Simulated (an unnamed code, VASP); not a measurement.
## ZrN: VASP beside the unnamed code

```
Zr N
1.0
     0.00000    2.30000    2.30000
     2.30000    0.00000    2.30000
     2.30000    2.30000    0.00000
Zr N
1 1
Cartesian
  2.3000 2.3000 2.3000
  0.0000 0.0000 0.0000
```

Alike in both runs: functional RPBE; k mesh 10 × 10 × 10; occupations fermi-dirac, width 0.05 eV; no spin polarisation.

|  | VASP | unnamed code |
| --- | --- | --- |
| version | VASP 6.6.1 | unnamed code |
| potentials or method | VASP PAW PBE potentials, release 64 (Zr_sv, N), cutoff 600 eV | all-electron LAPW, scalar-relativistic |
| task | single point | band structure |

The unnamed code gave:

| Item | Value |
| --- | --- |
| gap on the k mesh at the Fermi level (eV) | none |
| pressure (GPa) | 3.0 |

What did VASP give for the same quantities?

gap on the k mesh at the Fermi level (eV): none; pressure (GPa): 3.1.

VASP's potentials were made for PBE, not for RPBE. A gap of «none» marks a metal or a gap that the smearing closes. The unnamed code ran all-electron here, and VASP with PAW potentials.

Run times:

- unnamed code: 13 s of wall time on 1 thread of an Intel Xeon Platinum 8259CL (Skylake/Cascade Lake), started by `dft run input.yaml --threads 1 --pin off --max-ram 3072MiB --backend cpu --events-out ev --progress --plain --runs-dir out`.

Each time is that of a single run on a shared host, so it is rough. A run may also have computed things that aren't shown. The unnamed code was a development build.
